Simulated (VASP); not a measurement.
A run of VASP 6.6.1 is set up as follows.

File INCAR:

```
  ALGO = Normal
  EDIFF = 1E-6
  ENCUT = 520
  ISIF = 2
  ISMEAR = 0
  LASPH = True
  LCHARG = True
  LELF = True
  LREAL = False
  LVHAR = True
  LWAVE = False
  NBANDS = 26
  NELM = 80
  PREC = Accurate
  SIGMA = 0.01
```

The input KPOINTS:

```
k-points
0
Gamma
  6 6 4
```

File POSCAR:

```
GaN
1.0
    3.1831493761      0.0000000000      0.0000000000
   -1.5915746880      2.7566882238      0.0000000000
    0.0000000000      0.0000000000      5.1836252293
Ga N
2 2
Direct
    0.3333333333      0.6666666667     -0.0008868111
    0.6666666667      0.3333333333      0.4991131889
    0.3333333333      0.6666666667      0.3758868111
    0.6666666667      0.3333333333      0.8758868111
```

Potentials or basis: VASP PAW LDA potentials, release 64 (Ga_d, N).

Run with:

```sh
$ cat potpaw_LDA.64/Ga_d/POTCAR potpaw_LDA.64/N/POTCAR > POTCAR
$ mpirun -np 1 vasp_std > vasp.out
```

(1) What does it give for the band gap on the k mesh?

(2) Predict the largest force.

(3) Estimate the pressure.

Answers

(1) 1.95 eV, direct.

(2) 0.007 eV/Å.

(3) -4.4 GPa.

Cost: the LDA single point behind this (4 atoms in its input) took 54 s (wall time) on one MPI rank of AMD EPYC 7R13. The host was shared, so the time is rough.
